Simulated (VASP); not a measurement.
# Ag (P6_3/mmc) in VASP: single point with PBEsol

Aim: the single point of Ag with PBEsol.

Everything below comes from runs of VASP 6.6.1. Logs are shortened: lines on timing, memory, paths and dates and some standing lists are left out, and cuts for length are marked.

## 1. The cell of the first run

Symmetry: P6_3/mmc, No. 194, hexagonal system. Conventional cell: a = 2.857 Å, b = 2.857 Å, c = 9.420 Å, α = 90.00°, β = 90.00°, γ = 120.00°. Ag (site symmetry -6m2) has 12 Ag at 2.86 to 2.88 Å within 3.8 Å. Ag (site symmetry -3m) has 12 Ag at 2.86 to 2.88 Å within 3.8 Å.

This isn't the form of Ag at room conditions, which is fcc.

## 2. Single point, PBEsol

The input, INCAR:

```
SYSTEM = Ag
PREC = Accurate
ENCUT = 500
EDIFF = 1E-6
ISMEAR = 1
SIGMA = 0.15
LREAL = .FALSE.
LASPH = .TRUE.
NELM = 120
ALGO = Normal
ISIF = 2
LWAVE = .FALSE.
LCHARG = .FALSE.
GGA = PS
NBANDS = 30
GGA_COMPAT = .FALSE.
```

The input, KPOINTS:

```
regular mesh
0
G
  17 17 5
  0 0 0
```

The input, POSCAR:

```
Ag
1.0
    2.8573716428      0.0000000000      0.0000000000
   -1.4286858214      2.4745564307      0.0000000000
    0.0000000000      0.0000000000      9.4200908721
Ag
4
Direct
    0.3333333333      0.6666666667      0.2500000000
    0.6666666667      0.3333333333      0.7500000000
    0.0000000000      0.0000000000      0.0000000000
    0.0000000000      0.0000000000      0.5000000000
```

Potentials or basis: VASP PAW PBE potentials, release 64 (Ag).

Run with:

```console
> cat potpaw_PBE.64/Ag/POTCAR > POTCAR
> mpirun -np 1 vasp_std > vasp.out
```

OUTCAR:

```text
SYSTEM = Ag
   PREC = Accurate
   ENCUT = 500
   EDIFF = 1E-6
   ISMEAR = 1
   LREAL = .FALSE.
   LASPH = .TRUE.
   NELM = 120
   ISIF = 2
   GGA = PS

 ion  position               nearest neighbor table
   1  0.333  0.667  0.250-   3 2.88   4 2.88   3 2.88   4 2.88   3 2.88   4 2.88
   2  0.667  0.333  0.750-   3 2.88   4 2.88   3 2.88   4 2.88   3 2.88   4 2.88
   3  0.000  0.000  0.000-   1 2.88   2 2.88   1 2.88   2 2.88   2 2.88   1 2.88
   4  0.000  0.000  0.500-   1 2.88   2 2.88   1 2.88   2 2.88   2 2.88   1 2.88

  LATTYP: Found a hexagonal cell.
 ALAT       =     2.8573716428
 C/A-ratio  =     3.2967678166

  Lattice vectors:

 A1 = (   2.8573716428,   0.0000000000,   0.0000000000)
 A2 = (  -1.4286858214,   2.4745564307,   0.0000000000)
 A3 = (   0.0000000000,   0.0000000000,   9.4200908721)

Analysis of symmetry for initial positions (statically):
=====================================================================
 Subroutine PRICEL returns:
 Original cell was already a primitive cell.

 Routine SETGRP: Setting up the symmetry group for a
 hexagonal supercell.

 Subroutine GETGRP returns: Found 24 space group operations
 (whereof 12 operations were pure point group operations)
 out of a pool of 24 trial point group operations.

The static configuration has the point symmetry D_3d.
 The point group associated with its full space group is D_6h.

Analysis of symmetry for dynamics (positions and initial velocities):
=====================================================================
 Subroutine PRICEL returns:
 Original cell was already a primitive cell.

 Routine SETGRP: Setting up the symmetry group for a
 hexagonal supercell.

 Subroutine GETGRP returns: Found 24 space group operations
 (whereof 12 operations were pure point group operations)
 out of a pool of 24 trial point group operations.

The dynamic configuration has the point symmetry D_3d.
 The point group associated with its full space group is D_6h.

 Subroutine INISYM returns: Found 24 space group operations
 (whereof 12 operations are pure point group operations),
 and found     1 'primitive' translations

----------------------------------------------------------------------------------------

                                     Primitive cell

  volume of cell :      66.6069

  direct lattice vectors                    reciprocal lattice vectors
     2.857371643  0.000000000  0.000000000     0.349971976  0.202056415  0.000000000
    -1.428685821  2.474556431  0.000000000     0.000000000  0.404112829  0.000000000
     0.000000000  0.000000000  9.420090872     0.000000000  0.000000000  0.106156088

  length of vectors
     2.857371643  2.857371643  9.420090872     0.404112829  0.404112829  0.106156088

  position of ions in fractional coordinates (direct lattice)
     0.333333333  0.666666667  0.250000000
     0.666666667  0.333333333  0.750000000
     0.000000000  0.000000000  0.000000000
     0.000000000  0.000000000  0.500000000

  ion indices of the primitive-cell ions
   primitive index   ion index
                 1           1
                 2           2
                 3           3
                 4           4

----------------------------------------------------------------------------------------

 KPOINTS: regular mesh

Automatic generation of k-mesh.
 Grid dimensions read from file:
 generate k-points for:   17   17    5

 Generating k-lattice:

  Cartesian coordinates                     Fractional coordinates (reciprocal lattice)
     0.020586587  0.011885671  0.000000000     0.058823529  0.000000000  0.000000000
     0.000000000  0.023771343  0.000000000     0.000000000  0.058823529  0.000000000
     0.000000000  0.000000000  0.021231218     0.000000000  0.000000000  0.200000000

  Length of vectors
     0.023771343  0.023771343  0.021231218

  Shift w.r.t. Gamma in fractional coordinates (k-lattice)
     0.000000000  0.000000000  0.000000000

 Subroutine IBZKPT returns following result:
 ===========================================

 Found     99 irreducible k-points:

 Following reciprocal coordinates:
            Coordinates               Weight
  0.000000  0.000000  0.000000      1.000000
  0.058824 -0.000000  0.000000      6.000000
  0.117647  0.000000  0.000000      6.000000
  0.176471  0.000000  0.000000      6.000000
  0.235294  0.000000  0.000000      6.000000
  0.294118  0.000000  0.000000      6.000000
[... 16 lines left out ...]
  0.411765  0.117647  0.000000     12.000000
  0.176471  0.176471  0.000000      6.000000
 [... further k-points ...]
   k-points           NKPTS =     99   k-points in BZ     NKDIM =     99   number of bands    NBANDS=     30
   number of dos      NEDOS =    301   number of ions     NIONS =      4
   total plane-waves  NPLWV =  40320
   dimension x,y,z NGX =    24 NGY =   24 NGZ =   70
   dimension x,y,z NGXF=    48 NGYF=   48 NGZF=  140
   ions per type =               4
   NGX,Y,Z   is equivalent  to a cutoff of  13.96, 13.96, 12.35 a.u.
   NGXF,Y,Z  is equivalent  to a cutoff of  27.93, 27.93, 24.71 a.u.
 SYSTEM =  Ag
   PREC   = accura    normal or accurate (medium, high low for compatibility)
   ISTART =      0    job   : 0-new  1-cont  2-samecut
   ICHARG =      2    charge: 1-file 2-atom 10-const
   ISPIN  =      1    spin polarized calculation?
   LNONCOLLINEAR =      F non collinear calculations
   LSORBIT =      F    spin-orbit coupling
   LASPH  =      T    aspherical Exc in radial PAW
   ENCUT  =  500.0 eV  36.75 Ry    6.06 a.u.   5.21  5.21 17.17*2*pi/ulx,y,z
   NELM   =    120;   NELMIN=  2; NELMDL= -5     # of ELM steps
   EDIFF  = 0.1E-05   stopping-criterion for ELM
   LREAL  =      F    real-space projection
   EDIFFG = 0.1E-04   stopping-criterion for IOM
   NSW    =      0    number of steps for IOM
   IBRION =     -1    ionic relax: 0-MD 1-quasi-New 2-CG
   NFREE  =      0    steps in history (QN), initial steepest desc. (CG)
   ISIF   =      2    stress and relaxation
   ISYM   =      2    0-nonsym 1-usesym 2-fastsym
   POTIM  = 0.5000    time-step for ionic-motion
   TEBEG  =    0.0;   TEEND  =   0.0 temperature during run
   PSTRESS=    0.0 pullay stress
   NELECT =      44.0000    total number of electrons
   NUPDOWN=      -1.0000    fix difference up-down
   EMIN   =  10.00;   EMAX   =-10.00  energy-range for DOS
   EFERMI =   0.00;   METHOD = LEGACY
   ISMEAR =     1;   SIGMA  =   0.15  broadening in eV -4-tet -1-fermi 0-gaus
   EFERMI_NEDOS =   21; number of points for ismear=-14 and -15
   IALGO  =     38    algorithm
   IMIX   =      4    mixing-type and parameters
     AMIX     =   0.40;   BMIX     =  1.00
     AMIX_MAG =   1.60;   BMIX_MAG =  1.00
  volume/ion in A,a.u.               =      16.65       112.37
  Fermi-wavevector in a.u.,A,eV,Ry     =   1.425780  2.694334 27.658603  2.032850
  Thomas-Fermi vector in A             =   2.546128
   LORBIT       =      0    0 simple, 1 ext, 2 COOP (PROOUT), +10 PAW based schemes
   GGA     = PS    functional components
   LHFCALC =     F    Hartree Fock is set to
   AEXX    =    0.0000 exact exchange contribution
   IVDW    =     0    specifies the selected vdW correction
   LEPSILON=     F    determine dielectric tensor
   LRPA    =     F    only Hartree local field effects (RPA)
 non-spin polarized calculation
 Methfessel and Paxton  Order N= 1 SIGMA  =   0.15
  energy-cutoff  :      500.00
  volume of cell :       66.61
 maximum number of plane-waves:      1711
 NGX is ok and might be reduce to    24

 number of electron      43.9999979 magnetization

 Free energy of the ion-electron system (eV)
  ---------------------------------------------------
  ext. energy  EPLUGINS =         0.00000000
  ---------------------------------------------------
  free energy    TOTEN  =       -13.22565033 eV

  energy without entropy =      -13.22524843  energy(sigma->0) =      -13.22551636

 E-fermi :   8.6773     XC(G=0): -12.5540

 val. band max:        8.6515466339   @ k =   0.2941   0.2353   0.0000
 cond. band min:       8.6973932646   @ k =   0.2941   0.2353   0.2000
 fundamental gap:      0.0458466307
 Fermi energy:         8.6772880908

 k-point     1 :       0.0000    0.0000    0.0000
  band No.  band energies     occupation
      1       0.5568      2.00000
      2       1.9605      2.00000
      3       1.9639      2.00000
      4       2.0092      2.00000
      5       3.6605      2.00000
      6       3.6942      2.00000
[... 22 lines left out ...]
     29      24.3228      0.00000
     30      25.2426      0.00000

 k-point     2 :       0.0588   -0.0000    0.0000
  band No.  band energies     occupation
      1       0.6560      2.00000
      2       2.0486      2.00000
      3       2.0507      2.00000
      4       2.0719      2.00000
      5       3.6279      2.00000
      6       3.6602      2.00000
[... 22 lines left out ...]
     29      24.3016      0.00000
     30      24.9557      0.00000

 k-point     3 :       0.1176    0.0000    0.0000
  band No.  band energies     occupation
      1       0.9441      2.00000
      2       2.2363      2.00000
      3       2.2907      2.00000
      4       2.2946      2.00000
      5       3.4027      2.00000
      6       3.5593      2.00000
[... 22 lines left out ...]
     29      23.8864      0.00000
     30      24.0109      0.00000

 k-point     4 :       0.1765    0.0000    0.0000
  band No.  band energies     occupation
      1       1.3845      2.00000
      2       2.4234      2.00000
      3       2.5783      2.00000
      4       2.6104      2.00000
      5       3.1653      2.00000
      6       3.3169      2.00000
[... 616 lines left out ...]
     29      17.8365      0.00000
     30      19.5749      0.00000

 k-point    23 :       0.4118    0.1176    0.0000
  band No.  band energies     occupation
      1       2.1502      2.00000
      2       2.1942      2.00000
      3       2.2953      2.00000
      4       2.7314      2.00000
      5       2.8016      2.00000
      6       3.0779      2.00000
[... 22 lines left out ...]
     29      17.4489      0.00000
     30      18.1676      0.00000

 k-point    24 :       0.1765    0.1765    0.0000
  band No.  band energies     occupation
      1       2.5826      2.00000
      2       2.6672      2.00000
      3       2.7308      2.00000
      4       2.9040      2.00000
      5       3.0176      2.00000
      6       3.0464      2.00000
[... 22 lines left out ...]
     29      19.7522      0.00000
     30      19.9379      0.00000

 [... further k-points ...]

------------------------ aborting loop because EDIFF is reached ----------------------------------------

  FORCE on cell =-STRESS in cart. coord.  units (eV):
  Direction    XX          YY          ZZ          XY          YZ          ZX
  --------------------------------------------------------------------------------------
  -------------------------------------------------------------------------------------
  Total       -0.0560593     -0.0560593     -0.0664581      0.0000000     -0.0000000      0.0000000
  in kB       -1.3484630     -1.3484630     -1.5985993      0.0000000     -0.0000000      0.0000000
  external PRESSURE =      -1.4318417 kB  Pullay stress =       0.0000000 kB

 VOLUME and BASIS-vectors are now :
 -----------------------------------------------------------------------------
  energy-cutoff  :      500.00
  volume of cell :       66.61
      direct lattice vectors                 reciprocal lattice vectors
     2.857371643  0.000000000  0.000000000     0.349971976  0.202056415  0.000000000
    -1.428685821  2.474556431  0.000000000     0.000000000  0.404112829  0.000000000
     0.000000000  0.000000000  9.420090872     0.000000000  0.000000000  0.106156088

 POSITION                                       TOTAL-FORCE (eV/Angst)
 -----------------------------------------------------------------------------------
     -0.00000      1.64970      2.35502        -0.000000      0.000000     -0.000000
      1.42869      0.82485      7.06507         0.000000     -0.000000      0.000000
      0.00000      0.00000      0.00000        -0.000000      0.000000      0.000000
      0.00000      0.00000      4.71005         0.000000      0.000000      0.000000
 -----------------------------------------------------------------------------------
    total drift:                               -0.000000      0.000000      0.000000

  FREE ENERGIE OF THE ION-ELECTRON SYSTEM (eV)
  ---------------------------------------------------
  free  energy   TOTEN  =       -13.2256503259 eV

  energy  without entropy=      -13.2252484346  energy(sigma->0) =      -13.22551636
```

Run time: 1.9 min. Hardware: 1 thread of Intel Xeon 8481C, shared host; peak memory 0.28 GiB.

Results:

| Item | Value |
| --- | --- |
| Free energy | -13.2257 eV |
| Pressure | -0.1 GPa |
| Band gap on the k mesh | zero (bands 22 and 23 overlap by 6.11 eV) |

Caveat: the PAW data sets were made with another functional, which shifts forces and pressure a little.

The gap in the log of VASP goes by the Fermi energy; the results here count the filled bands.